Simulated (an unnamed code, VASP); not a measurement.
## One calculation of AsPt2, two programs

File INCAR:

```
SYSTEM = AsPt2
PREC = Accurate
ENCUT = 520
EDIFF = 1E-7
ISMEAR = 0
SIGMA = 0.1
LREAL = .False.
LASPH = .True.
NELM = 80
ALGO = Fast
ISIF = 2
LWAVE = .False.
LCHARG = .False.
GGA = PE
NBANDS = 34
```

File KPOINTS:

```
regular mesh
0
Gamma
  4 4 6
  0 0 0
```

POSCAR

```
AsPt2
1.0
    4.6503322048      0.0000000000      0.0000000000
    0.0000000000      5.6756945683      0.0000000000
    0.0000000000      0.0000000000      3.5431501099
As Pt
2 4
Direct
    0.0000000000      0.0000000000      0.0000000000
    0.5000000000      0.5000000000      0.5000000000
    0.2004000000      0.3787000000      0.0000000000
    0.7996000000      0.6213000000      0.0000000000
    0.7004000000      0.1213000000      0.5000000000
    0.2996000000      0.8787000000      0.5000000000
```

Input for the unnamed code:

```yaml
crystal:
  lattice:
    - [4.6503322048, 0.0, 0.0]
    - [0.0, 5.6756945683, 0.0]
    - [0.0, 0.0, 3.5431501099]
  atoms:
    - { symbol: As, position: [0.0, 0.0, 0.0] }
    - { symbol: As, position: [0.5, 0.5, 0.5] }
    - { symbol: Pt, position: [0.2004, 0.3787, 0.0] }
    - { symbol: Pt, position: [0.7996, 0.6213, 0.0] }
    - { symbol: Pt, position: [0.7004, 0.1213, 0.5] }
    - { symbol: Pt, position: [0.2996, 0.8787, 0.5] }
basis:
  ecutwfc: 420
kpoints:
  mp_grid: { grid: [4, 4, 6] }
hamiltonian:
  xc: pbe
scf:
  occupations: { method: gaussian, width: 0.1 }
  lower_state_search: "off"
output:
  forces: true
  stress: true
  eigenvalues: true
```

Alike in both runs: task single point; functional PBE; k mesh 4 × 4 × 6; occupations gaussian, width 0.1 eV; no spin polarisation.

|  | VASP | unnamed code |
| --- | --- | --- |
| version | VASP 6.6.1 | unnamed code |
| potentials or method | VASP PAW PBE potentials, release 64 (As, Pt) | scalar-relativistic, plane waves, PAW |
| plane-wave cutoff (eV) | 520 | 420 |
| valence electrons in the cell | 50 | 102 |

|  | VASP | unnamed code | unnamed code less VASP |
| --- | --- | --- | --- |
| gap on the k mesh at the Fermi level (eV) | none | none | - |
| rms of the force components (eV/Å) | 1.900 | 1.965 | +0.0643 |

Atom by atom the forces differ by 0.066 eV/Å (rms over components). A gap of «none» marks a metal or a gap that the smearing closes. With one functional, cell and mesh, what is left measures potentials, basis and numerics. VASP's potentials hold 50 valence electrons a cell and the unnamed code's 102, so a difference there can come from the potentials and not from the codes.

Neither program's run includes spin-orbit coupling.

Time and hardware:

|  | unnamed code | VASP |
| --- | --- | --- |
| wall time | 8.2 s | not given |
| run on | 1 thread | 1 core |
| processor | Intel Xeon Platinum 8488C (Sapphire Rapids) | virtual AMD Turin |
| launch command | `dft run input.yaml --threads 1 --pin off --max-ram 2560MiB --backend cpu --events-out ev --progress --plain --runs-dir out` | `mpirun -np 1 vasp_std > vasp.out` |

Each time is that of a single run on a shared host, so it is rough. A run may also have computed things that aren't shown. The unnamed code was a development build.
